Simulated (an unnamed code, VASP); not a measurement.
**LiMgCl: VASP beside the unnamed code**

INCAR

```
PREC = Accurate
ENCUT = 600
EDIFF = 1E-6
ISMEAR = 0
SIGMA = 0.1
LREAL = F
LASPH = T
NELM = 100
ALGO = Normal
ISIF = 3
LWAVE = F
LCHARG = F
GGA = PE
IBRION = 2
NSW = 90
EDIFFG = -0.04
```

KPOINTS

```
regular mesh
0
Gamma
  6 6 4
```

POSCAR

```
LiMgCl
1.0
    3.5066894500      0.0000000000      0.0000000000
   -1.7533447300      3.0368821500      0.0000000000
    0.0000000000      0.0000000000      5.7264002100
Li Mg Cl
2 2 2
Direct
    0.3333333300      0.6666666700      0.9374999900
    0.6666666700      0.3333333300      0.4374999900
    0.0000000000      0.0000000000      0.2500000000
    0.0000000000      0.0000000000      0.7500000000
    0.6666666700      0.3333333300      0.0625000100
    0.3333333300      0.6666666700      0.5625000100
```

Input for the unnamed code:

```yaml
crystal:
  lattice:
    - [3.50668945, 0.0, 0.0]
    - [-1.75334473, 3.03688215, 0.0]
    - [0.0, 0.0, 5.72640021]
  atoms:
    - { symbol: Li, position: [0.33333333, 0.66666667, 0.93749999] }
    - { symbol: Li, position: [0.66666667, 0.33333333, 0.43749999] }
    - { symbol: Mg, position: [0.0, 0.0, 0.25] }
    - { symbol: Mg, position: [0.0, 0.0, 0.75] }
    - { symbol: Cl, position: [0.66666667, 0.33333333, 0.06250001] }
    - { symbol: Cl, position: [0.33333333, 0.66666667, 0.56250001] }
basis:
  ecutwfc: 420
kpoints:
  mp_grid: { grid: [6, 6, 4] }
hamiltonian:
  xc: pbe
scf:
  occupations: { method: gaussian, width: 0.1 }
  lower_state_search: "off"
output:
  forces: true
  stress: true
  eigenvalues: true
relax:
  adjacent_minimum: "off"
  f_tol: 0.04
  max_steps: 70
  cell: { stress_tol: 0.4 }
```

Alike in both runs: task relaxation of cell and atoms; functional PBE; k mesh 6 × 6 × 4; occupations gaussian, width 0.1 eV; no spin polarisation.

```csv
,VASP,unnamed code
version,VASP 6.6.1,unnamed code
potentials or method,"VASP PAW PBE potentials, release 64 (Li_sv, Mg, Cl), cutoff 600 eV","scalar-relativistic, plane waves, PAW"
valence electrons in the cell,24,40
```

|  | VASP | unnamed code | unnamed code less VASP |
| --- | --- | --- | --- |
| gap on the k mesh at the Fermi level, each at its own relaxed structure (eV) | 0.18 | 0.07 | -0.115 |
| relaxed volume (Å³/atom) | 22.31 | 23.81 | +1.503 |
| relaxed length of the cell vector where the two differ most in proportion (Å) | 4.949 | 5.157 | +0.2081 |

One of these differences is far larger than is usual between the two programs; its cause wasn't traced. VASP's potentials hold 24 valence electrons a cell and the unnamed code's 40, so a difference there can come from the potentials and not from the codes.

Noted on VASP's run: the cutoff is under 1.25 times that of the potentials, so the pressure is a little rough; the volume moved by over 15 %.

Run times:

- unnamed code: 72 s of wall time on 1 thread of an Intel Xeon, started by `dft run input.yaml --threads 1 --pin off --max-ram 2560MiB --backend cpu --events-out ev --progress --plain --runs-dir out`.

Each time is that of a single run on a host shared with other jobs, which can slow it. The unnamed code's time covers its whole relaxation, of 16 steps. The unnamed code was a development build. These times show the scale of the cost.
